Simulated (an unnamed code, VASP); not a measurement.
## One calculation of TaSi2, two programs

```xyz
9
Lattice="4.6896 0.0000 0.0000 -2.3448 4.0613 0.0000 0.0000 0.0000 6.3595" Properties=species:S:1:pos:R:3 pbc="T T T"
Ta    2.3448    0.0000    0.0000
Ta    1.1724    2.0306    4.2396
Ta   -1.1724    2.0306    2.1198
Si    0.0000    1.2938    0.0000
Si    3.5691    0.6469    4.2396
Si    1.2243    3.4144    2.1198
Si    2.3448    2.7675    0.0000
Si   -1.2243    3.4144    4.2396
Si    1.1205    0.6469    2.1198
```

Change from the starting cell: strain -0.015 along x and y, -0.030 along z, atoms carried along.

Alike in both runs: task single point; functional PBEsol; k mesh 12 × 12 × 6; occupations gaussian, width 0.15 eV; no spin polarisation.

|  | VASP | unnamed code |
| --- | --- | --- |
| version | VASP 6.6.1 | unnamed code |
| potentials or method | VASP PAW PBE potentials, release 64 (Ta_pv, Si) | scalar-relativistic, plane waves, PAW |
| plane-wave cutoff (eV) | 520 | 420 |
| valence electrons in the cell | 57 | 63 |

|  | VASP | unnamed code | unnamed code less VASP |
| --- | --- | --- | --- |
| gap on the k mesh at the Fermi level (eV) | none | none | - |
| pressure (GPa) | 14.6 | 14.2 | -0.45 |
| traceless stress, the component that is largest in VASP (GPa) | 6.06 | 5.99 | -0.078 |
| rms of the force components (eV/Å) | 0.029 | 0.027 | -0.0020 |

VASP's potentials were made for PBE, not for PBEsol. Atom by atom the forces differ by 0.002 eV/Å (rms over components). A gap of «none» marks a metal or a gap that the smearing closes. VASP's potentials hold 57 valence electrons a cell and the unnamed code's 63, so a difference there can come from the potentials and not from the codes.

Neither program's run includes spin-orbit coupling.

Time and hardware:

|  | VASP | unnamed code |
| --- | --- | --- |
| wall time | not given | 16 s |
| run on | 1 core | 2 threads |
| processor | Intel Xeon 8259CL | Arm Neoverse V2 |
| launch command | `mpirun -np 1 vasp_std > vasp.out` | `dft run input.yaml --threads 2 --pin off --max-ram 5120MiB --backend cpu --events-out ev --progress --plain --runs-dir out` |

Each run was timed once on a host shared with other jobs, which can slow it. A time includes anything else that the run computed. The unnamed code was a development build. These times show the scale of the cost.
